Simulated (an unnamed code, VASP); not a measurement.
**InWS4: VASP beside the unnamed code**

File INCAR:

```
SYSTEM = InWS4
  PREC = Accurate
  ENCUT = 600
  EDIFF = 1E-6
  ISMEAR = 0
  SIGMA = 0.1
  LREAL = .False.
  LASPH = .True.
  NELM = 150
  ALGO = Normal
  ISIF = 3
  LWAVE = .False.
  LCHARG = .False.
  ISPIN = 2
  MAGMOM = 0.01 1.88 0.01 0.01 0.01 0.01
  LORBIT = 11
  LMAXMIX = 4
  GGA = PE
  IBRION = 2
  NSW = 90
  EDIFFG = -0.04
```

Contents of KPOINTS:

```
Automatic mesh
0
Gamma
  4 4 4
  0 0 0
```

Contents of POSCAR:

```
InWS4
1.0
    0.0000000000      4.0476248200      4.0476248200
    4.0476248200      0.0000000000      4.0476248200
    4.0476248200      4.0476248200      0.0000000000
In W S
1 1 4
Direct
    0.0000000000      0.0000000000      0.0000000000
    0.7500000000      0.7500000000      0.7500000000
    0.8732489600      0.3755836800      0.3755836800
    0.3755836800      0.3755836800      0.3755836800
    0.3755836800      0.8732489600      0.3755836800
    0.3755836800      0.3755836800      0.8732489600
```

Input for the unnamed code:

```yaml
crystal:
  lattice:
    - [0.0, 4.04762482, 4.04762482]
    - [4.04762482, 0.0, 4.04762482]
    - [4.04762482, 4.04762482, 0.0]
  atoms:
    - { symbol: In, position: [0.0, 0.0, 0.0] }
    - { symbol: W, position: [0.75, 0.75, 0.75] }
    - { symbol: S, position: [0.87324896, 0.37558368, 0.37558368] }
    - { symbol: S, position: [0.37558368, 0.37558368, 0.37558368] }
    - { symbol: S, position: [0.37558368, 0.87324896, 0.37558368] }
    - { symbol: S, position: [0.37558368, 0.37558368, 0.87324896] }
basis:
  ecutwfc: 420
kpoints:
  mp_grid: { grid: [4, 4, 4] }
hamiltonian:
  xc: pbe
scf:
  occupations: { method: gaussian, width: 0.1 }
  lower_state_search: "off"
output:
  forces: true
  stress: true
  eigenvalues: true
  populations: true
magnetization:
  spin_polarized: true
relax:
  adjacent_minimum: "off"
  f_tol: 0.04
  max_steps: 70
  cell: { stress_tol: 0.4 }
```

Change from the starting cell: species swapped into the Be4SiNi type (F-43m, No. 216).

Alike in both runs: task relaxation of cell and atoms; functional PBE; k mesh 4 × 4 × 4; occupations gaussian, width 0.1 eV; collinear spin.

|  | VASP | unnamed code |
| --- | --- | --- |
| version | VASP 6.6.1 | unnamed code |
| potentials or method | VASP PAW PBE potentials, release 64 (In_d, W_sv, S), cutoff 600 eV | scalar-relativistic, plane waves, PAW |
| valence electrons in the cell | 51 | 51 |

The unnamed code gave:

| Quantity | Value |
| --- | --- |
| gap on the k mesh at the Fermi level, each at its own relaxed structure (eV) | none |
| net moment per atom (μB) | 0.36 |
| size of the moment on the site where the two differ most (μB) | 1.71 |
| relaxed volume (Å³/atom) | 17.79 |
| relaxed length of the cell vector where the two differ most in proportion (Å) | 5.325 |

Problem. Which values does VASP return?

Solution. gap on the k mesh at the Fermi level, each at its own relaxed structure (eV): none; net moment per atom (μB): 0.37; size of the moment on the site where the two differ most (μB): 1.63; relaxed volume (Å³/atom): 17.77; relaxed length of the cell vector where the two differ most in proportion (Å): 5.322.

Site moments also hang on the region over which each program counts them. A gap of «none» marks a metal or a gap that the smearing closes. The unnamed code's warnings: no starting moments.

Spin-orbit coupling is off throughout. Noted on VASP's run: the volume moved by over 15 %.

Cost of the runs:

- unnamed code: 123 s of wall time on 1 thread of an Intel Xeon at 2.5 GHz (Skylake/Cascade Lake), started by `dft run input.yaml --threads 1 --pin off --max-ram 2560MiB --backend cpu --events-out ev --progress --plain --runs-dir out`.

Each time is that of a single run on a host shared with other jobs, which can slow it. The unnamed code's time covers its whole relaxation, of 6 steps. The unnamed code was a development build.
